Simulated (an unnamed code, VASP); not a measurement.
# Two plane-wave programs on MgBe2Pt2

File POSCAR:

```
MgBe2Pt2
1.0
    1.6259470000      2.8162170000      0.0000000000
   -1.6259470000      2.8162170000      0.0000000000
    0.0000000000      0.0000000000      5.5986310000
Mg Pt Be
1 2 2
Direct
    0.0000000000      0.0000000000      0.0000000000
    0.3333300000      0.3333400000      0.2759000000
    0.6666700000      0.6666600000      0.7241000000
    0.3333300000      0.3333400000      0.6220000000
    0.6666700000      0.6666600000      0.3780000000
```

The input INCAR.step1:

```
  PREC = Accurate
  ENCUT = 660
  ISMEAR = 0
  SIGMA = 0.0143
  LREAL = False
  LASPH = True
  NELM = 120
  NBANDS = 21
  GGA = PE
  ALGO = Normal
  EDIFF = 1E-5
  LWAVE = True
  LCHARG = False
  GGA_COMPAT = False
```

Contents of INCAR.step2:

```
  PREC = Accurate
  ENCUT = 660
  EDIFF = 1E-6
  ISMEAR = 0
  SIGMA = 0.0143
  LREAL = False
  LASPH = True
  NELM = 120
  ALGO = Normal
  ISIF = 2
  LWAVE = False
  LCHARG = True
  METAGGA = R2SCAN
  LMIXTAU = True
  LELF = True
  LVHAR = True
  NBANDS = 21
  ISTART = 1
  GGA_COMPAT = False
```

File KPOINTS:

```
Automatic mesh
0
Gamma
  6 6 3
```

Input for the unnamed code:

```yaml
crystal:
  lattice:
    - [1.625947, 2.816217, 0.0]
    - [-1.625947, 2.816217, 0.0]
    - [0.0, 0.0, 5.598631]
  atoms:
    - { symbol: Mg, position: [0.0, 0.0, 0.0] }
    - { symbol: Pt, position: [0.33333, 0.33334, 0.2759] }
    - { symbol: Pt, position: [0.66667, 0.66666, 0.7241] }
    - { symbol: Be, position: [0.33333, 0.33334, 0.622] }
    - { symbol: Be, position: [0.66667, 0.66666, 0.378] }
  symmetry: { tolerance: 0.0003 }
kpoints:
  mp_grid: { grid: [6, 6, 3], shift: [0, 0, 0] }
magnetization:
  spin_polarized: false
scf:
  occupations: { method: gaussian, width: 0.0143 }
hamiltonian:
  pseudopotentials: { kind: paw }
  xc: r2scan
basis:
  ecutwfc: 500
output:
  forces: true
  stress: true
  eigenvalues: true
  write_density: true
  write_potential: true
  elf: true
  volumetric_format: npy
```

Alike in both runs: task single point; functional r2SCAN; k mesh 6 × 6 × 3; occupations gaussian, width 0.0143 eV; no spin polarisation.

|  | VASP | unnamed code |
| --- | --- | --- |
| version | VASP 6.6.1 | unnamed code |
| potentials or method | VASP PAW PBE potentials, release 64 (Mg, Pt, Be) | PAW plane waves |
| plane-wave cutoff (eV) | 660 | 500 |
| valence electrons in the cell | 26 | 50 |

```tsv
	VASP	unnamed code	unnamed code less VASP
gap on the k mesh at the Fermi level (eV)	none	none	-
pressure (GPa)	101.8	100.3	-1.46
traceless stress, the component that is largest in VASP (GPa)	3.46	3.37	-0.085
rms of the force components (eV/Å)	1.844	1.784	-0.0606
```

VASP's potentials were made for PBE, not for r2SCAN. Atom by atom the forces differ by 0.061 eV/Å (rms over components). A gap of «none» marks a metal or a gap that the smearing closes. Both programs put the cell under a high pressure, so it lies far from rest at this level. VASP's potentials hold 26 valence electrons a cell and the unnamed code's 50, so a difference there can come from the potentials and not from the codes. The unnamed code's warnings: structure snapped to symmetry.

The k mesh is coarse, so the values compare programs but aren't converged. Spin-orbit coupling is off throughout.

Run times:

|  | unnamed code | VASP |
| --- | --- | --- |
| wall time | 5 s | not given |
| run on | 1 thread | 1 core |
| processor | Arm Neoverse V2 | Intel Xeon (Emerald Rapids) |
| launch command | `dft run input.yaml --threads 1 --pin off --max-ram 2560MiB --backend cpu --events-out ev --progress --plain --runs-dir out` | `mpirun -np 1 vasp_std > vasp.out` |

Each run was timed once on a host shared with other jobs, which can slow it. A time includes anything else that the run computed. The unnamed code was a development build.
